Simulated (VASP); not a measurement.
# In3AuF3 (Pmm2) in VASP: single point with PBE

Aim: the single point of In3AuF3 with PBE.

Everything below comes from runs of VASP 6.6.1. Logs are shortened: lines on timing, memory, paths and dates and some standing lists are left out, and cuts for length are marked.

**1. The cell of the first run**

It takes space group Pmm2 (No. 25, orthorhombic). Conventional cell: a = 4.505 Å, b = 7.845 Å, c = 4.566 Å, α = 90.00°, β = 90.00°, γ = 90.00°. In (site symmetry m) has 3 F at 2.29 to 2.42 Å and 2 Au at 2.78 Å within 3.0 Å. Within 3.7 Å of In (site symmetry mm2) lie 8 F at 2.83 to 3.24 Å. Within 3.7 Å of Au (site symmetry mm2) lie 4 In at 2.78 Å. Within 3.0 Å of F (site symmetry mm2) lie 2 In at 2.30 Å and 4 F at 2.85 to 2.86 Å. F (site symmetry m) has 4 In at 2.29 to 2.83 Å and 2 F at 2.85 to 2.86 Å within 3.0 Å.

The cell was generated, and may not be a known phase.

**2. Single point, PBE, collinear spin**

INCAR reads:

```
SYSTEM = In3AuF3
  PREC = Accurate
  ENCUT = 600
  EDIFF = 1E-6
  ISMEAR = 0
  SIGMA = 0.1
  LREAL = .False.
  LASPH = .True.
  NELM = 200
  ALGO = Normal
  ISIF = 2
  LWAVE = .False.
  LCHARG = .False.
  ISPIN = 2
  MAGMOM = 0 0 0 1 0 0 0
  LORBIT = 11
  LMAXMIX = 4
  GGA = PE
  NBANDS = 48
  GGA_COMPAT = .False.
```

KPOINTS reads:

```
regular mesh
0
Gamma
  4 2 4
  0 0 0
```

POSCAR reads:

```
In3AuF3
1.0
    4.5053267684      0.0000000000      0.0000000000
    0.0000000000      7.8448483966      0.0000000000
    0.0000000000      0.0000000000      4.5657131743
In Au F
3 1 3
Direct
    0.5000000000      0.7065774977      0.1863591968
    0.5000000000      0.2934225023      0.1863591968
    0.0000000000      0.0000000000      0.6931016834
    0.0000000000      0.5000000000      0.2133397290
    0.5000000000      0.0000000000      0.2024265611
    0.5000000000      0.7818853807      0.7014101365
    0.5000000000      0.2181146193      0.7014101365
```

Potentials or basis: VASP PAW PBE potentials, release 64 (In_d, Au, F).

Run with:

```sh
$ cat potpaw_PBE.64/In_d/POTCAR potpaw_PBE.64/Au/POTCAR potpaw_PBE.64/F/POTCAR > POTCAR
$ mpirun -np 1 vasp_std > vasp.out
```

OUTCAR:

```text
SYSTEM = In3AuF3
   PREC = Accurate
   ENCUT = 600
   EDIFF = 1E-6
   ISMEAR = 0
   LREAL = .False.
   LASPH = .True.
   NELM = 200
   ISIF = 2
   ISPIN = 2
   LORBIT = 11
   GGA = PE

 ion  position               nearest neighbor table
   1  0.500  0.707  0.186-   6 2.29   5 2.30   6 2.42   4 2.78   4 2.78   2 3.24   3 3.93   3 3.93
                             3 3.97   3 3.97
   2  0.500  0.293  0.186-   7 2.29   5 2.30   7 2.42   4 2.78   4 2.78   1 3.24   3 3.93   3 3.93
                             3 3.97   3 3.97
   3  0.000  0.000  0.693-   6 2.83   7 2.83   6 2.83   7 2.83   1 3.93   2 3.93   1 3.93   2 3.93
                             1 3.97   2 3.97   1 3.97   2 3.97
   4  0.000  0.500  0.213-   1 2.78   2 2.78   1 2.78   2 2.78
   5  0.500  0.000  0.202-   1 2.30   2 2.30
   6  0.500  0.782  0.701-   1 2.29   1 2.42   3 2.83   3 2.83
   7  0.500  0.218  0.701-   2 2.29   2 2.42   3 2.83   3 2.83

  LATTYP: Found a simple orthorhombic cell.
 ALAT       =     4.5053267684
 B/A-ratio  =     1.0134033354
 C/A-ratio  =     1.7412384939

  Lattice vectors:

 A1 = (  -4.5053267684,   0.0000000000,   0.0000000000)
 A2 = (   0.0000000000,   0.0000000000,   4.5657131743)
 A3 = (   0.0000000000,   7.8448483966,   0.0000000000)

Analysis of symmetry for initial positions (statically):
=====================================================================
 Subroutine PRICEL returns:
 Original cell was already a primitive cell.

 Routine SETGRP: Setting up the symmetry group for a
 simple orthorhombic supercell.

 Subroutine GETGRP returns: Found  4 space group operations
 (whereof  4 operations were pure point group operations)
 out of a pool of  8 trial point group operations.

The static configuration has the point symmetry C_2v.

Analysis of symmetry for dynamics (positions and initial velocities):
=====================================================================
 Subroutine PRICEL returns:
 Original cell was already a primitive cell.

 Routine SETGRP: Setting up the symmetry group for a
 simple orthorhombic supercell.

 Subroutine GETGRP returns: Found  4 space group operations
 (whereof  4 operations were pure point group operations)
 out of a pool of  8 trial point group operations.

The dynamic configuration has the point symmetry C_2v.

Analysis of structural, dynamic, and magnetic symmetry:
=====================================================================
 Subroutine PRICEL returns:
 Original cell was already a primitive cell.

 Routine SETGRP: Setting up the symmetry group for a
 simple orthorhombic supercell.

 Subroutine GETGRP returns: Found  4 space group operations
 (whereof  4 operations were pure point group operations)
 out of a pool of  8 trial point group operations.

The overall configuration has the point symmetry C_2v.

 Subroutine INISYM returns: Found  4 space group operations
 (whereof  4 operations are pure point group operations),
 and found     1 'primitive' translations

----------------------------------------------------------------------------------------

                                     Primitive cell

  volume of cell :     161.3688

  direct lattice vectors                    reciprocal lattice vectors
     4.505326768  0.000000000  0.000000000     0.221959483  0.000000000  0.000000000
     0.000000000  7.844848397  0.000000000     0.000000000  0.127472189  0.000000000
     0.000000000  0.000000000  4.565713174     0.000000000  0.000000000  0.219023833

  length of vectors
     4.505326768  7.844848397  4.565713174     0.221959483  0.127472189  0.219023833

  position of ions in fractional coordinates (direct lattice)
     0.500000000  0.706577498  0.186359197
     0.500000000  0.293422502  0.186359197
     0.000000000  0.000000000  0.693101683
     0.000000000  0.500000000  0.213339729
     0.500000000  0.000000000  0.202426561
     0.500000000  0.781885381  0.701410137
     0.500000000  0.218114619  0.701410137

  ion indices of the primitive-cell ions
   primitive index   ion index
                 1           1
                 2           2
                 3           3
[... 52 lines left out ...]
   number of dos      NEDOS =    301   number of ions     NIONS =      7
   total plane-waves  NPLWV =  82944
   dimension x,y,z NGX =    36 NGY =   64 NGZ =   36
   dimension x,y,z NGXF=    72 NGYF=  128 NGZF=   72
   ions per type =               3   1   3
   NGX,Y,Z   is equivalent  to a cutoff of  13.28, 13.56, 13.11 a.u.
   NGXF,Y,Z  is equivalent  to a cutoff of  26.57, 27.13, 26.22 a.u.
 SYSTEM =  In3AuF3
   PREC   = accura    normal or accurate (medium, high low for compatibility)
   ISTART =      0    job   : 0-new  1-cont  2-samecut
   ICHARG =      2    charge: 1-file 2-atom 10-const
   ISPIN  =      2    spin polarized calculation?
   LNONCOLLINEAR =      F non collinear calculations
   LSORBIT =      F    spin-orbit coupling
   LASPH  =      T    aspherical Exc in radial PAW
   ENCUT  =  600.0 eV  44.10 Ry    6.64 a.u.   9.00 15.67  9.12*2*pi/ulx,y,z
   NELM   =    200;   NELMIN=  2; NELMDL= -5     # of ELM steps
   EDIFF  = 0.1E-05   stopping-criterion for ELM
   LREAL  =      F    real-space projection
   EDIFFG = 0.1E-04   stopping-criterion for IOM
   NSW    =      0    number of steps for IOM
   IBRION =     -1    ionic relax: 0-MD 1-quasi-New 2-CG
   NFREE  =      0    steps in history (QN), initial steepest desc. (CG)
   ISIF   =      2    stress and relaxation
   ISYM   =      2    0-nonsym 1-usesym 2-fastsym
   POTIM  = 0.5000    time-step for ionic-motion
   TEBEG  =    0.0;   TEEND  =   0.0 temperature during run
   PSTRESS=    0.0 pullay stress
   NELECT =      71.0000    total number of electrons
   NUPDOWN=      -1.0000    fix difference up-down
   EMIN   =  10.00;   EMAX   =-10.00  energy-range for DOS
   EFERMI =   0.00;   METHOD = LEGACY
   ISMEAR =     0;   SIGMA  =   0.10  broadening in eV -4-tet -1-fermi 0-gaus
   EFERMI_NEDOS =   21; number of points for ismear=-14 and -15
   IALGO  =     38    algorithm
   IMIX   =      4    mixing-type and parameters
     AMIX     =   0.40;   BMIX     =  1.00
     AMIX_MAG =   1.60;   BMIX_MAG =  1.00
  volume/ion in A,a.u.               =      23.05       155.57
  Fermi-wavevector in a.u.,A,eV,Ry     =   1.245148  2.352989 21.094399  1.550395
  Thomas-Fermi vector in A             =   2.379384
   LORBIT       =     11    0 simple, 1 ext, 2 COOP (PROOUT), +10 PAW based schemes
   GGA     = PE    functional components
   LHFCALC =     F    Hartree Fock is set to
   AEXX    =    0.0000 exact exchange contribution
   IVDW    =     0    specifies the selected vdW correction
   LEPSILON=     F    determine dielectric tensor
   LRPA    =     F    only Hartree local field effects (RPA)
 spin polarized calculation
 Gauss-broadening in eV      SIGMA  =   0.10
  energy-cutoff  :      600.00
  volume of cell :      161.37
 maximum number of plane-waves:      5420
 NGX is ok and might be reduce to    36
   NGX = 17   NGY = 31   NGZ = 19

 number of electron      70.9999989 magnetization       0.0000626

 number of electron      70.9999989 magnetization      -0.0001509

 Free energy of the ion-electron system (eV)
  ---------------------------------------------------
  ext. energy  EPLUGINS =         0.00000000
  ---------------------------------------------------
  free energy    TOTEN  =       -25.87757546 eV

  energy without entropy =      -25.87344023  energy(sigma->0) =      -25.87550785

 E-fermi :   3.2176     XC(G=0):  -8.9022

 val. band max:        3.2127779717   @ k =   0.2500   0.0000   0.5000
 cond. band min:       3.5641060573   @ k =   0.5000   0.5000   0.5000
 fundamental gap:      0.3513280855
 Fermi energy:         3.2175979817

 spin component 1

 k-point     1 :       0.0000    0.0000    0.0000
  band No.  band energies     occupation
      1     -19.6562      1.00000
      2     -19.2633      1.00000
      3     -19.2208      1.00000
      4     -10.7151      1.00000
      5     -10.7064      1.00000
      6     -10.6760      1.00000
[... 889 lines left out ...]
     46      10.5211      0.00000
     47      11.5770      0.00000
 Fermi energy:         3.2175979817

 spin component 2

 k-point     1 :       0.0000    0.0000    0.0000
  band No.  band energies     occupation
      1     -19.6562      1.00000
      2     -19.2633      1.00000
      3     -19.2208      1.00000
      4     -10.7151      1.00000
      5     -10.7064      1.00000
      6     -10.6760      1.00000
[... 889 lines left out ...]
     46      10.5211      0.00000
     47      11.5769      0.00000
 [bands above 47 left out]

------------------------ aborting loop because EDIFF is reached ----------------------------------------

  FORCE on cell =-STRESS in cart. coord.  units (eV):
  Direction    XX          YY          ZZ          XY          YZ          ZX
  --------------------------------------------------------------------------------------
  -------------------------------------------------------------------------------------
  Total       -0.6374780     -1.7761540     -0.7190160      0.0000000      0.0000000      0.0000000
  in kB       -6.3293095    -17.6348482     -7.1388732      0.0000000      0.0000000      0.0000000
  external PRESSURE =     -10.3676769 kB  Pullay stress =       0.0000000 kB

 VOLUME and BASIS-vectors are now :
 -----------------------------------------------------------------------------
  energy-cutoff  :      600.00
  volume of cell :      161.37
      direct lattice vectors                 reciprocal lattice vectors
     4.505326768  0.000000000  0.000000000     0.221959483  0.000000000  0.000000000
     0.000000000  7.844848397  0.000000000     0.000000000  0.127472189  0.000000000
     0.000000000  0.000000000  4.565713174     0.000000000  0.000000000  0.219023833

 POSITION                                       TOTAL-FORCE (eV/Angst)
 -----------------------------------------------------------------------------------
      2.25266      5.54299      0.85086         0.000000      0.025734      0.114942
      2.25266      2.30186      0.85086         0.000000     -0.025734      0.114942
      0.00000      0.00000      3.16450         0.000000      0.000000     -0.030548
      0.00000      3.92242      0.97405         0.000000      0.000000     -0.150622
      2.25266      0.00000      0.92422         0.000000      0.000000     -0.019388
      2.25266      6.13377      3.20244         0.000000     -0.054594     -0.014663
      2.25266      1.71108      3.20244         0.000000      0.054594     -0.014663
 -----------------------------------------------------------------------------------
    total drift:                                0.000000     -0.000000      0.000292

  FREE ENERGIE OF THE ION-ELECTRON SYSTEM (eV)
  ---------------------------------------------------
  free  energy   TOTEN  =       -25.8775754579 eV

  energy  without entropy=      -25.8734402346  energy(sigma->0) =      -25.87550785

 total charge

# of ion       s       p       d       tot
------------------------------------------
    1        0.905   0.413   9.911  11.229
    2        0.905   0.413   9.911  11.229
    3        1.205   0.100   9.852  11.157
    4        0.725   0.225   8.731   9.681
    5        1.738   4.310   0.000   6.048
    6        1.740   4.307   0.000   6.046
    7        1.740   4.307   0.000   6.046
--------------------------------------------------
tot          8.957  14.073  38.406  61.437

 magnetization (x)

# of ion       s       p       d       tot
------------------------------------------
    1        0.000  -0.000   0.000  -0.000
    2        0.000  -0.000   0.000  -0.000
    3       -0.000   0.000  -0.000  -0.000
    4        0.000  -0.000   0.000   0.000
    5       -0.000  -0.000   0.000  -0.000
    6        0.000   0.000   0.000   0.000
    7        0.000   0.000   0.000   0.000
--------------------------------------------------
tot          0.000  -0.000   0.000   0.000
```

It took 6.1 min on 1 thread of Intel Xeon 8259CL, shared host; peak memory 0.5 GiB.

What came out:

* Free energy: -25.8776 eV
* Pressure: -1.0 GPa
* Largest force: 0.151 eV/Å
* Net moment: 0.00 μB per cell
* Valence electrons inside the program's atomic spheres: In 11.23, 11.16 (each value once); Au 9.68; F 6.05

Forces on the atoms (eV/Å):
```
In   0.000  0.026  0.115
In   0.000 -0.026  0.115
In   0.000  0.000 -0.031
Au   0.000  0.000 -0.151
F    0.000  0.000 -0.019
F    0.000 -0.055 -0.015
F    0.000  0.055 -0.015
```

Stress tensor (GPa, compression positive):
```
-0.63  0.00  0.00
 0.00 -1.76  0.00
 0.00  0.00 -0.71
```

Caveat: the k points lie up to 0.40 Å⁻¹ apart; spin-orbit coupling is left out, which moves the levels of the heavy elements.
